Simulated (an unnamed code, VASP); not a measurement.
GdN2 in VASP and in the unnamed code

The input INCAR:

```
SYSTEM = GdN2
PREC = Accurate
ENCUT = 800
EDIFF = 1E-6
ISMEAR = 0
SIGMA = 0.0175
LREAL = .False.
LASPH = .True.
NELM = 300
ALGO = All
ISIF = 2
LWAVE = .False.
LCHARG = .False.
GGA = PE
NBANDS = 21
GGA_COMPAT = .False.
LMAXMIX = 6
ISEARCH = 1
KPAR = 4
```

Contents of KPOINTS:

```
Automatic mesh
0
Gamma
  6 6 5
  0 0 0
```

The input POSCAR:

```
GdN2
1.0
    1.6914250000      2.9296300000      0.0000000000
   -1.6914250000      2.9296300000      0.0000000000
    0.0000000000      0.0000000000      4.0165600000
N Gd
2 1
Direct
    0.3333000000      0.3334000000      0.5000000000
    0.6666000000      0.6667000000      0.5000000000
    0.0000000000      0.0000000000      0.0000000000
```

Input for the unnamed code:

```yaml
crystal:
  lattice:
    - [1.691425, 2.92963, 0.0]
    - [-1.691425, 2.92963, 0.0]
    - [0.0, 0.0, 4.01656]
  atoms:
    - { symbol: "N", position: [0.3333, 0.3334, 0.5] }
    - { symbol: "N", position: [0.6666, 0.6667, 0.5] }
    - { symbol: Gd, position: [0.0, 0.0, 0.0] }
kpoints:
  mp_grid: { grid: [6, 6, 5], shift: [0.0, 0.0, 0.0] }
  band_path:
    path:
      - [0.0, 0.0, 0.0]
      - [0.49999991, -3.4e-07, 0.0]
      - [0.66666632, 0.33333282, 0.0]
      - [0.0, 0.0, 0.0]
      - [0.0, 0.0, 0.5]
      - [0.49999991, -3.4e-07, 0.5]
      - [0.66666632, 0.33333282, 0.5]
      - [0.0, 0.0, 0.5]
    npoints: 7
magnetization:
  spin_polarized: false
scf:
  occupations: { method: gaussian, width: 0.0175 }
  lower_state_search: "off"
  max_iter: 200
hamiltonian:
  pseudopotentials: { kind: paw }
  xc: pbe
basis:
  ecutwfc: 420
  fft_grid_basis: typed
output:
  forces: true
  stress: true
  eigenvalues: true
  bader: true
  populations: true
  elf: true
  write_potential: true
  volumetric_format: npy
  dos:
    e_range: [-12, 8]
    de: 0.05
    projected: { site_lists: { Gd: [Gd], "N": ["N"] } }
checkpoint:
  read: saved_state
```

Alike in both runs: task single point; functional PBE; k mesh 6 × 6 × 5; occupations gaussian, width 0.0175 eV; no spin polarisation.

|  | VASP | unnamed code |
| --- | --- | --- |
| version | VASP 6.6.1 | unnamed code |
| potentials or method | VASP PAW PBE potentials, release 64 (N, Gd) | PAW plane waves |
| plane-wave cutoff (eV) | 800 | 420 |
| valence electrons in the cell | 28 | 28 |

The unnamed code gave:

```
pressure (GPa)                                                : -15.0
traceless stress, the component that is largest in VASP (GPa) : -24.91
```

Task: What did VASP give for the same quantities?

Result: Pressure (GPa): -15.0; traceless stress, the component that is largest in VASP (GPa): -24.97.

The functional is the same, so the differences come from potentials, cutoffs and numerics.

Neither program's run includes spin-orbit coupling.
